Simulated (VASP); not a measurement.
# Al18H in VASP: single point with PBEsol

Aim: the single point of Al18H with PBEsol.

All numbers are computed with VASP 6.6.1; they aren't measurements. Logs are shortened: lines on timing, memory, paths and dates and some standing lists are left out, and cuts for length are marked.

## (1) The cell of the first run

The cell holds a slab with vacuum, 19 atoms: a = 5.728 Å, b = 8.591 Å, c = 16.677 Å, α = 90.00°, β = 90.00°, γ = 60.00°.

## (2) Single point, PBEsol

INCAR reads:

```
SYSTEM = Al18H
PREC = Accurate ; ENCUT = 400
EDIFF = 1E-6 ; ISMEAR = 0
SIGMA = 0.1 ; LREAL = .FALSE.
LASPH = .TRUE. ; NELM = 120
ALGO = Normal ; ISIF = 2
LWAVE = .FALSE. ; LCHARG = .FALSE.
GGA = PS ; NBANDS = 42
GGA_COMPAT = .FALSE. ; NELMDL = -8
```

KPOINTS reads:

```
regular mesh
0
G
  4 3 1
  0 0 0
```

POSCAR reads:

```
Al18H
1.0
    5.7275650000      0.0000000000      0.0000000000
    4.2956740000      7.4403250000      0.0000000000
    0.0000000000      0.0000000000     16.6765370000
Al H
18 1
Direct
    0.1666665958      0.1111111410      0.0599644878
    0.6666666831      0.1111111410      0.0599644878
    0.1666667458      0.4444444295      0.0599644878
    0.6666666585      0.4444444295      0.0599644878
    0.1666666204      0.7777778524      0.0599644878
    0.6666667077      0.7777778524      0.0599644878
   -0.1739513783      0.2286111158      0.1966031677
    0.3296844087      0.2242146680      0.1975524055
   -0.1694840230      0.5542682611      0.1953893065
    0.3270540473      0.5599926078      0.1982902685
   -0.1690901872      0.8902828841      0.1985144158
    0.3276997510      0.8923008068      0.1985850540
   -0.0225340163      0.0187190748      0.3340141302
    0.4906004621      0.0053004405      0.3348688040
   -0.0074544524      0.3368870311      0.3345726394
    0.4856366212      0.3424339663      0.3352887353
   -0.0140333125      0.6654701240      0.3333917587
    0.5068660362      0.6655085631      0.3329389069
    1.1576397353      0.7830028930      0.3808060990
```

Potentials or basis: VASP PAW PBE potentials, release 64 (Al, H).

Command:

```sh
> cat potpaw_PBE.64/Al/POTCAR potpaw_PBE.64/H/POTCAR > POTCAR
> mpirun -np 1 vasp_std > vasp.out
```

OUTCAR:

```text
SYSTEM = Al18H
   PREC = Accurate
   ENCUT = 400
   EDIFF = 1E-6
   ISMEAR = 0
   LREAL = .FALSE.
   LASPH = .TRUE.
   NELM = 120
   ISIF = 2
   GGA = PS
   NELMDL = -8

 ion  position               nearest neighbor table
   1  0.167  0.111  0.060-   8 2.83  12 2.83   7 2.84   2 2.86   4 2.86   5 2.86   3 2.86   6 2.86
                             2 2.86
   2  0.667  0.111  0.060-   7 2.82  11 2.84   8 2.84   1 2.86   4 2.86   3 2.86   5 2.86   6 2.86
                             1 2.86
   3  0.167  0.444  0.060-   9 2.81   8 2.82  10 2.84   4 2.86   2 2.86   1 2.86   5 2.86   6 2.86
                             4 2.86
   4  0.667  0.444  0.060-   9 2.79   7 2.79  10 2.86   3 2.86   2 2.86   1 2.86   5 2.86   3 2.86
                             6 2.86
   5  0.167  0.778  0.060-  10 2.82  12 2.84  11 2.85   6 2.86   2 2.86   1 2.86   3 2.86   4 2.86
                             6 2.86
   6  0.667  0.778  0.060-   9 2.80  11 2.84  12 2.86   5 2.86   2 2.86   1 2.86   3 2.86   5 2.86
                             4 2.86
   7  0.826  0.229  0.197-  13 2.77   4 2.79   9 2.81  15 2.82   2 2.82   1 2.84  10 2.85   8 2.86
                            16 2.86   8 2.87  12 2.88  11 2.89
   8  0.330  0.224  0.198-  14 2.81   3 2.82   1 2.83  16 2.83  15 2.83   2 2.84   9 2.85  12 2.86
                             7 2.86   7 2.87  11 2.87  10 2.88
   9  0.831  0.554  0.195-   4 2.79  18 2.80  17 2.80   6 2.80   3 2.81   7 2.81  15 2.83   8 2.85
[... 4 lines left out ...]
                             8 2.87  12 2.87   9 2.89   7 2.89
  12  0.328  0.892  0.199-  18 2.81  14 2.81   1 2.83   5 2.84  13 2.85  11 2.85  10 2.86   8 2.86
                             6 2.86  11 2.87   7 2.88   9 2.89
  13  0.977  0.019  0.334-  19 1.92   7 2.77  15 2.78  16 2.80  11 2.82  14 2.85  12 2.85  14 2.88
                            17 3.01  18 3.03
  14  0.491  0.005  0.335-  12 2.81   8 2.81  11 2.83  13 2.85  15 2.85  18 2.87  17 2.88  16 2.88
                            13 2.88
  15  0.993  0.337  0.335-  13 2.78  18 2.80  17 2.80   7 2.82   9 2.83   8 2.83  16 2.85  14 2.85
                            16 2.88
  16  0.486  0.342  0.335-  13 2.80  10 2.80  17 2.82   8 2.83  18 2.84  15 2.85   7 2.86  15 2.88
                            14 2.88
  17  0.986  0.665  0.333-  19 1.90  18 2.74   9 2.80  11 2.80  15 2.80  10 2.82  16 2.82  14 2.88
                            18 2.98  13 3.01
  18  0.507  0.666  0.333-  19 1.91  17 2.74   9 2.80  15 2.80  10 2.80  12 2.81  16 2.84  14 2.87
                            17 2.98  13 3.03
  19  0.158  0.783  0.381-  17 1.90  18 1.91  13 1.92

  LATTYP: Found a simple monoclinic cell.
 ALAT       =     5.7275650000
 B/A-ratio  =     2.9116277161
 C/A-ratio  =     1.3228756151
 COS(beta)  =    -0.1889822093

  Lattice vectors:

 A1 = (   5.7275650000,   0.0000000000,   0.0000000000)
 A2 = (   0.0000000000,   0.0000000000, -16.6765370000)
 A3 = (  -1.4318910000,   7.4403250000,   0.0000000000)

[... 153 lines left out ...]
   NELECT =      55.0000    total number of electrons
   NUPDOWN=      -1.0000    fix difference up-down
   EMIN   =  10.00;   EMAX   =-10.00  energy-range for DOS
   EFERMI =   0.00;   METHOD = LEGACY
   ISMEAR =     0;   SIGMA  =   0.10  broadening in eV -4-tet -1-fermi 0-gaus
   EFERMI_NEDOS =   21; number of points for ismear=-14 and -15
   IALGO  =     38    algorithm
   IMIX   =      4    mixing-type and parameters
     AMIX     =   0.40;   BMIX     =  1.00
     AMIX_MAG =   1.60;   BMIX_MAG =  1.00
  volume/ion in A,a.u.               =      37.40       252.41
  Fermi-wavevector in a.u.,A,eV,Ry     =   0.697654  1.318374  6.622234  0.486720
  Thomas-Fermi vector in A             =   1.781040
   LORBIT       =      0    0 simple, 1 ext, 2 COOP (PROOUT), +10 PAW based schemes
   GGA     = PS    functional components
   LHFCALC =     F    Hartree Fock is set to
   AEXX    =    0.0000 exact exchange contribution
   IVDW    =     0    specifies the selected vdW correction
   LEPSILON=     F    determine dielectric tensor
   LRPA    =     F    only Hartree local field effects (RPA)
 non-spin polarized calculation
 Gauss-broadening in eV      SIGMA  =   0.10
  energy-cutoff  :      400.00
  volume of cell :      710.67
 maximum number of plane-waves:     12918
 NGX is ok and might be reduce to    40

 number of electron      55.0000000 magnetization

 Free energy of the ion-electron system (eV)
  ---------------------------------------------------
  ext. energy  EPLUGINS =         0.00000000
  ---------------------------------------------------
  free energy    TOTEN  =       -71.76065075 eV

  energy without entropy =      -71.72345141  energy(sigma->0) =      -71.74205108

 E-fermi :   1.1104     XC(G=0):  -5.3201

 val. band max:        1.0946041224   @ k =  -0.2500   0.3333   0.0000
 cond. band min:       1.1848371518   @ k =   0.2500   0.3333   0.0000
 fundamental gap:      0.0902330294
 Fermi energy:         1.1103811803

 k-point     1 :       0.0000    0.0000    0.0000
  band No.  band energies     occupation
      1      -9.5649      2.00000
      2      -8.0000      2.00000
      3      -6.9816      2.00000
      4      -6.8869      2.00000
      5      -5.9032      2.00000
      6      -5.1959      2.00000
[... 283 lines left out ...]
     38       3.4183      0.00000
     39       3.8531      0.00000
 [bands above 39 left out]

------------------------ aborting loop because EDIFF is reached ----------------------------------------

  FORCE on cell =-STRESS in cart. coord.  units (eV):
  Direction    XX          YY          ZZ          XY          YZ          ZX
  --------------------------------------------------------------------------------------
  -------------------------------------------------------------------------------------
  Total       -7.2468600     -6.9962110     -0.1233564      2.2576358     -0.0339614      0.0045956
  in kB      -16.3377652    -15.7726868     -0.2781023      5.0897524     -0.0765647      0.0103606
  external PRESSURE =     -10.7961848 kB  Pullay stress =       0.0000000 kB

 VOLUME and BASIS-vectors are now :
 -----------------------------------------------------------------------------
  energy-cutoff  :      400.00
  volume of cell :      710.67
      direct lattice vectors                 reciprocal lattice vectors
     5.727565000  0.000000000  0.000000000     0.174594265 -0.100802054  0.000000000
     4.295674000  7.440325000  0.000000000     0.000000000  0.134402731  0.000000000
     0.000000000  0.000000000 16.676537000     0.000000000  0.000000000  0.059964488

 POSITION                                       TOTAL-FORCE (eV/Angst)
 -----------------------------------------------------------------------------------
      1.43189      0.82670      1.00000         0.087499      0.005819      0.020302
      4.29567      0.82670      1.00000        -0.059494      0.040441      0.001309
      2.86378      3.30681      1.00000        -0.029031     -0.048341     -0.006684
      5.72757      3.30681      1.00000         0.005827     -0.004171     -0.067991
      4.29567      5.78692      1.00000        -0.000232     -0.003901      0.058353
      7.15946      5.78692      1.00000        -0.008215      0.025503      0.012455
[... 11 lines left out ...]
      5.76192      4.95160      5.55227         0.003699      0.000568     -0.004283
      4.26642      5.82580      6.35053        -0.003691      0.003703      0.001400
 -----------------------------------------------------------------------------------
    total drift:                               -0.000015     -0.000053      0.000036

  FREE ENERGIE OF THE ION-ELECTRON SYSTEM (eV)
  ---------------------------------------------------
  free  energy   TOTEN  =       -71.7606507521 eV

  energy  without entropy=      -71.7234514080  energy(sigma->0) =      -71.74205108
```

Wall time 7.7 min (1 thread of Intel Xeon 8481C, shared host); peak memory 0.6 GiB.

What came out:

```
Free energy            : -71.7607 eV
Largest force          : 0.090 eV/Å
Band gap on the k mesh : zero (an odd number of electrons rules out a gap without spin polarisation)
```

Forces on the atoms (eV/Å):
```
Al   0.087  0.006  0.020
Al  -0.059  0.040  0.001
Al  -0.029 -0.048 -0.007
Al   0.006 -0.004 -0.068
Al   0.000 -0.004  0.058
Al  -0.008  0.026  0.012
Al   0.000 -0.004 -0.004
Al  -0.004 -0.017 -0.004
Al  -0.005 -0.010 -0.009
Al   0.009  0.003 -0.007
Al   0.010  0.007 -0.001
Al  -0.006  0.007  0.006
Al   0.005 -0.013  0.002
Al   0.002  0.000  0.007
Al  -0.014  0.009  0.006
Al   0.010 -0.006 -0.002
Al  -0.004  0.006 -0.009
Al   0.004  0.001 -0.004
H   -0.004  0.004  0.001
```

Levels at points of the mesh, in eV from the Fermi level:
| k point | band 25 | band 26 | band 27 | band 28 | band 29 | band 30 | band 31 | band 32 |
| --- | --- | --- | --- | --- | --- | --- | --- | --- |
| (0.00, 0.00, 0.00) | -0.55 | -0.50 | -0.45 | -0.25 | -0.19 | -0.17 | 0.45 | 0.92 |
| (0.50, 0.00, 0.00) | -0.95 | -0.93 | -0.29 | -0.11 | 0.86 | 0.95 | 1.04 | 1.07 |

Caveat: there is no dipole correction, which matters where the two faces differ; the PAW data sets were made with another functional, which shifts forces and pressure a little.

The gap in the log of VASP goes by the Fermi energy; the results here count the filled bands.